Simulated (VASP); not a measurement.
# Ti5Si (R32) in VASP: single point with PBE

Aim: the single point of Ti5Si with PBE.

All numbers are computed with VASP 6.6.1; they aren't measurements. Logs are shortened: lines on timing, memory, paths and dates and some standing lists are left out, and cuts for length are marked.

**1. The cell of the first run**

It takes space group R32 (No. 155, trigonal). The conventional cell has a = 5.048 Å, b = 5.048 Å, c = 13.315 Å, α = 90.00°, β = 90.00°, γ = 120.00°. Within 3.7 Å of Ti (site symmetry 3) lie 12 Ti at 2.84 to 3.66 Å and 3 Si at 2.92 Å. Ti (site symmetry 2) has 10 Ti at 2.68 to 3.46 Å and 2 Si at 2.71 Å within 3.5 Å. Si (site symmetry 32) has 12 Ti at 2.71 to 2.92 Å within 3.6 Å.

**2. Single point, PBE**

INCAR

```
SYSTEM = Ti5Si
ALGO = Fast ; EDIFF = 1E-6
ENCUT = 520 ; GGA = PE
ISIF = 2 ; ISMEAR = 0
LASPH = .TRUE. ; LCHARG = .FALSE.
LREAL = .FALSE. ; LWAVE = .FALSE.
NBANDS = 41 ; NELM = 80
PREC = Accurate ; SIGMA = 0.15
```

KPOINTS

```
k-points
0
G
  12 12 12
  0 0 0
```

POSCAR

```
Ti5Si
1.0
    2.5242456764      1.4573739208      4.4383588871
   -2.5242456764      1.4573739208      4.4383588871
    0.0000000000     -2.9147478416      4.4383588871
Ti Si
5 1
Direct
    0.1513621523      0.1513621523      0.1513621523
    0.6045557533      0.3954442467      0.0000000000
    0.0000000000      0.6045557533      0.3954442467
    0.8486378477      0.8486378477      0.8486378477
    0.3954442467      0.0000000000      0.6045557533
    0.5000000000      0.5000000000      0.5000000000
```

Potentials or basis: VASP PAW PBE potentials, release 64 (Ti_sv, Si).

Launch:

```bash
> cat potpaw_PBE.64/Ti_sv/POTCAR potpaw_PBE.64/Si/POTCAR > POTCAR
> mpirun -np 1 vasp_std > vasp.out
```

OUTCAR:

```text
SYSTEM = Ti5Si
   EDIFF = 1E-6
   ENCUT = 520
   GGA = PE
   ISIF = 2
   ISMEAR = 0
   LASPH = .TRUE.
   LREAL = .FALSE.
   NELM = 80
   PREC = Accurate

 ion  position               nearest neighbor table
   1  0.151  0.151  0.151-   2 2.84   3 2.84   5 2.84   3 2.88   5 2.88   2 2.88   6 2.92   6 2.92
                             6 2.92
   2  0.605  0.395  0.000-   5 2.68   3 2.68   3 2.68   5 2.68   6 2.71   6 2.71   4 2.84   1 2.84
                             4 2.88   1 2.88
   3  0.000  0.605  0.395-   5 2.68   5 2.68   2 2.68   2 2.68   6 2.71   6 2.71   4 2.84   1 2.84
                             1 2.88   4 2.88
   4  0.849  0.849  0.849-   2 2.84   5 2.84   3 2.84   5 2.88   3 2.88   2 2.88   6 2.92   6 2.92
                             6 2.92
   5  0.395  0.000  0.605-   3 2.68   3 2.68   2 2.68   2 2.68   6 2.71   6 2.71   1 2.84   4 2.84
                             4 2.88   1 2.88
   6  0.500  0.500  0.500-   5 2.71   3 2.71   5 2.71   3 2.71   2 2.71   2 2.71   4 2.92   1 2.92
                             1 2.92   4 2.92   1 2.92   4 2.92

  LATTYP: Found a trigonal (rhomboedric) cell.
 ALAT       =     5.3098761370
 COS(alpha) =     0.5480145475

  Lattice vectors:

 A1 = (   2.5242456764,   1.4573739208,   4.4383588871)
 A2 = (  -2.5242456764,   1.4573739208,   4.4383588871)
 A3 = (   0.0000000000,  -2.9147478416,   4.4383588871)

Analysis of symmetry for initial positions (statically):
=====================================================================
 Subroutine PRICEL returns:
 Original cell was already a primitive cell.

 Routine SETGRP: Setting up the symmetry group for a
 trigonal (rhombohedral) supercell.

 Subroutine GETGRP returns: Found  6 space group operations
 (whereof  6 operations were pure point group operations)
 out of a pool of 12 trial point group operations.

The static configuration has the point symmetry D_3 .

Analysis of symmetry for dynamics (positions and initial velocities):
=====================================================================
 Subroutine PRICEL returns:
 Original cell was already a primitive cell.

 Routine SETGRP: Setting up the symmetry group for a
 trigonal (rhombohedral) supercell.

 Subroutine GETGRP returns: Found  6 space group operations
 (whereof  6 operations were pure point group operations)
 out of a pool of 12 trial point group operations.

The dynamic configuration has the point symmetry D_3 .

 Subroutine INISYM returns: Found  6 space group operations
 (whereof  6 operations are pure point group operations),
 and found     1 'primitive' translations

----------------------------------------------------------------------------------------

                                     Primitive cell

  volume of cell :      97.9662

  direct lattice vectors                    reciprocal lattice vectors
     2.524245676  1.457373921  4.438358887     0.198078976  0.114360950  0.075102835
    -2.524245676  1.457373921  4.438358887    -0.198078976  0.114360950  0.075102835
     0.000000000 -2.914747842  4.438358887     0.000000000 -0.228721901  0.075102835

  length of vectors
     5.309876137  5.309876137  5.309876137     0.240736669  0.240736669  0.240736669

  position of ions in fractional coordinates (direct lattice)
     0.151362152  0.151362152  0.151362152
     0.604555753  0.395444247  0.000000000
     0.000000000  0.604555753  0.395444247
     0.848637848  0.848637848  0.848637848
     0.395444247  0.000000000  0.604555753
     0.500000000  0.500000000  0.500000000

  ion indices of the primitive-cell ions
   primitive index   ion index
                 1           1
                 2           2
                 3           3
                 4           4
                 5           5
                 6           6

----------------------------------------------------------------------------------------

 KPOINTS: k-points

Automatic generation of k-mesh.
 Grid dimensions read from file:
 generate k-points for:   12   12   12

 Generating k-lattice:

  Cartesian coordinates                     Fractional coordinates (reciprocal lattice)
     0.016506581  0.009530079  0.006258570     0.083333333  0.000000000  0.000000000
    -0.016506581  0.009530079  0.006258570     0.000000000  0.083333333  0.000000000
     0.000000000 -0.019060158  0.006258570     0.000000000  0.000000000  0.083333333

  Length of vectors
     0.020061389  0.020061389  0.020061389

  Shift w.r.t. Gamma in fractional coordinates (k-lattice)
     0.000000000  0.000000000  0.000000000

 Subroutine IBZKPT returns following result:
 ===========================================

 Found    189 irreducible k-points:

 Following reciprocal coordinates:
            Coordinates               Weight
  0.000000  0.000000  0.000000      1.000000
  0.083333  0.000000  0.000000      6.000000
  0.166667  0.000000 -0.000000      6.000000
  0.250000  0.000000 -0.000000      6.000000
  0.333333  0.000000  0.000000      6.000000
  0.416667  0.000000  0.000000      6.000000
[... 16 lines left out ...]
  0.500000  0.166667  0.000000     12.000000
 -0.416667  0.166667 -0.000000     12.000000
 [... further k-points ...]
   k-points           NKPTS =    189   k-points in BZ     NKDIM =    189   number of bands    NBANDS=     41
   number of dos      NEDOS =    301   number of ions     NIONS =      6
   total plane-waves  NPLWV =  64000
   dimension x,y,z NGX =    40 NGY =   40 NGZ =   40
   dimension x,y,z NGXF=    80 NGYF=   80 NGZF=   80
   ions per type =               5   1
   NGX,Y,Z   is equivalent  to a cutoff of  12.52, 12.52, 12.52 a.u.
   NGXF,Y,Z  is equivalent  to a cutoff of  25.05, 25.05, 25.05 a.u.
 SYSTEM =  Ti5Si
   PREC   = accura    normal or accurate (medium, high low for compatibility)
   ISTART =      0    job   : 0-new  1-cont  2-samecut
   ICHARG =      2    charge: 1-file 2-atom 10-const
   ISPIN  =      1    spin polarized calculation?
   LNONCOLLINEAR =      F non collinear calculations
   LSORBIT =      F    spin-orbit coupling
   LASPH  =      T    aspherical Exc in radial PAW
   ENCUT  =  520.0 eV  38.22 Ry    6.18 a.u.   9.87  9.87  9.87*2*pi/ulx,y,z
   NELM   =     80;   NELMIN=  2; NELMDL= -5     # of ELM steps
   EDIFF  = 0.1E-05   stopping-criterion for ELM
   LREAL  =      F    real-space projection
   EDIFFG = 0.1E-04   stopping-criterion for IOM
   NSW    =      0    number of steps for IOM
   IBRION =     -1    ionic relax: 0-MD 1-quasi-New 2-CG
   NFREE  =      0    steps in history (QN), initial steepest desc. (CG)
   ISIF   =      2    stress and relaxation
   ISYM   =      2    0-nonsym 1-usesym 2-fastsym
   POTIM  = 0.5000    time-step for ionic-motion
   TEBEG  =    0.0;   TEEND  =   0.0 temperature during run
   PSTRESS=    0.0 pullay stress
   NELECT =      64.0000    total number of electrons
   NUPDOWN=      -1.0000    fix difference up-down
   EMIN   =  10.00;   EMAX   =-10.00  energy-range for DOS
   EFERMI =   0.00;   METHOD = LEGACY
   ISMEAR =     0;   SIGMA  =   0.15  broadening in eV -4-tet -1-fermi 0-gaus
   EFERMI_NEDOS =   21; number of points for ismear=-14 and -15
   IALGO  =     68    algorithm
   IMIX   =      4    mixing-type and parameters
     AMIX     =   0.40;   BMIX     =  1.00
     AMIX_MAG =   1.60;   BMIX_MAG =  1.00
  volume/ion in A,a.u.               =      16.33       110.18
  Fermi-wavevector in a.u.,A,eV,Ry     =   1.420505  2.684365 27.454300  2.017834
  Thomas-Fermi vector in A             =   2.541413
   LORBIT       =      0    0 simple, 1 ext, 2 COOP (PROOUT), +10 PAW based schemes
   GGA     = PE    functional components
   LHFCALC =     F    Hartree Fock is set to
   AEXX    =    0.0000 exact exchange contribution
   IVDW    =     0    specifies the selected vdW correction
   LEPSILON=     F    determine dielectric tensor
   LRPA    =     F    only Hartree local field effects (RPA)
 non-spin polarized calculation
 RMM-DIIS sequential band-by-band and
 Gauss-broadening in eV      SIGMA  =   0.15
  energy-cutoff  :      520.00
  volume of cell :       97.97
 maximum number of plane-waves:      2664
   NGX = 19   NGY = 19   NGZ = 19

 number of electron      63.9999999 magnetization

 Free energy of the ion-electron system (eV)
  ---------------------------------------------------
  ext. energy  EPLUGINS =         0.00000000
  ---------------------------------------------------
  free energy    TOTEN  =       -46.39415394 eV

  energy without entropy =      -46.33231415  energy(sigma->0) =      -46.36323404

 E-fermi :   8.7700     XC(G=0): -11.5957

 val. band max:        8.7623182242   @ k =  -0.4167   0.5000   0.1667
 cond. band min:       8.7719067229   @ k =  -0.2500  -0.2500   0.1667
 fundamental gap:      0.0095884987
 Fermi energy:         8.7699720421

 k-point     1 :       0.0000    0.0000    0.0000
  band No.  band energies     occupation
      1     -47.9998      2.00000
      2     -47.9268      2.00000
      3     -47.7911      2.00000
      4     -47.6584      2.00000
      5     -47.6584      2.00000
      6     -24.4869      2.00000
[... 33 lines left out ...]
     40      10.5284      0.00000
     41      10.5565      0.00000

 k-point     2 :       0.0833    0.0000    0.0000
  band No.  band energies     occupation
      1     -47.9983      2.00000
      2     -47.9277      2.00000
      3     -47.7896      2.00000
      4     -47.6607      2.00000
      5     -47.6585      2.00000
      6     -24.4847      2.00000
[... 33 lines left out ...]
     40      10.4882      0.00000
     41      10.6337      0.00000

 k-point     3 :       0.1667    0.0000   -0.0000
  band No.  band energies     occupation
      1     -47.9939      2.00000
      2     -47.9302      2.00000
      3     -47.7852      2.00000
      4     -47.6672      2.00000
      5     -47.6585      2.00000
      6     -24.4795      2.00000
[... 875 lines left out ...]
      2     -47.9468      2.00000
      3     -47.7560      2.00000
      4     -47.7065      2.00000
      5     -47.6586      2.00000
      6     -24.4637      2.00000
[... 33 lines left out ...]
     40      10.4999      0.00000
     41      10.7112      0.00000

 k-point    24 :      -0.4167    0.1667   -0.0000
  band No.  band energies     occupation
      1     -47.9662      2.00000
      2     -47.9491      2.00000
      3     -47.7498      2.00000
      4     -47.7126      2.00000
      5     -47.6586      2.00000
      6     -24.4606      2.00000
[... 33 lines left out ...]
     40      10.5275      0.00000
     41      10.7442      0.00000

 [... further k-points ...]

------------------------ aborting loop because EDIFF is reached ----------------------------------------

  FORCE on cell =-STRESS in cart. coord.  units (eV):
  Direction    XX          YY          ZZ          XY          YZ          ZX
  --------------------------------------------------------------------------------------
  -------------------------------------------------------------------------------------
  Total       -0.1019905     -0.1019905     -0.1106325      0.0000000     -0.0000000      0.0000000
  in kB       -1.6679919     -1.6679919     -1.8093261      0.0000000     -0.0000000      0.0000000
  external PRESSURE =      -1.7151033 kB  Pullay stress =       0.0000000 kB

 VOLUME and BASIS-vectors are now :
 -----------------------------------------------------------------------------
  energy-cutoff  :      520.00
  volume of cell :       97.97
      direct lattice vectors                 reciprocal lattice vectors
     2.524245676  1.457373921  4.438358887     0.198078976  0.114360950  0.075102835
    -2.524245676  1.457373921  4.438358887    -0.198078976  0.114360950  0.075102835
     0.000000000 -2.914747842  4.438358887     0.000000000 -0.228721901  0.075102835

 POSITION                                       TOTAL-FORCE (eV/Angst)
 -----------------------------------------------------------------------------------
      0.00000      0.00000      2.01540         0.000000     -0.000000     -0.015874
      0.52785      1.45737      4.43836        -0.000289      0.000000     -0.000000
     -1.52605     -0.27156      4.43836         0.000145     -0.000251     -0.000000
      0.00000      0.00000     11.29968         0.000000     -0.000000      0.015874
      0.99820     -1.18582      4.43836         0.000145      0.000251     -0.000000
      0.00000      0.00000      6.65754         0.000000      0.000000     -0.000000
 -----------------------------------------------------------------------------------
    total drift:                                0.000000     -0.000000      0.000000

  FREE ENERGIE OF THE ION-ELECTRON SYSTEM (eV)
  ---------------------------------------------------
  free  energy   TOTEN  =       -46.3941539369 eV

  energy  without entropy=      -46.3323141499  energy(sigma->0) =      -46.36323404
```

Wall time 37 min (1 thread of Intel Xeon 8481C, shared host); peak memory 0.66 GiB.

Results:

* Free energy: -46.3942 eV
* Pressure: -0.2 GPa
* Largest force: 0.016 eV/Å
* Band gap on the k mesh: zero (bands 32 and 33 overlap by 0.59 eV)

Forces on the atoms (eV/Å):
```
Ti   0.000  0.000 -0.016
Ti   0.000  0.000  0.000
Ti   0.000  0.000  0.000
Ti   0.000  0.000  0.016
Ti   0.000  0.000  0.000
Si   0.000  0.000  0.000
```

Levels at points of the mesh, in eV from the Fermi level:
| k point | band 29 | band 30 | band 31 | band 32 | band 33 | band 34 | band 35 | band 36 |
| --- | --- | --- | --- | --- | --- | --- | --- | --- |
| (0.00, 0.00, 0.00) | -0.90 | -0.90 | -0.73 | -0.11 | -0.05 | -0.05 | 1.06 | 1.06 |
| (0.50, 0.00, 0.00) | -1.09 | -0.74 | -0.52 | 0.37 | 0.55 | 0.58 | 0.72 | 0.75 |
| (0.50, 0.50, 0.00) | -1.30 | -0.56 | -0.37 | -0.11 | -0.06 | 0.65 | 0.71 | 0.99 |
| (0.50, 0.50, 0.50) | -0.82 | -0.58 | -0.58 | -0.15 | 0.26 | 0.26 | 0.87 | 1.28 |
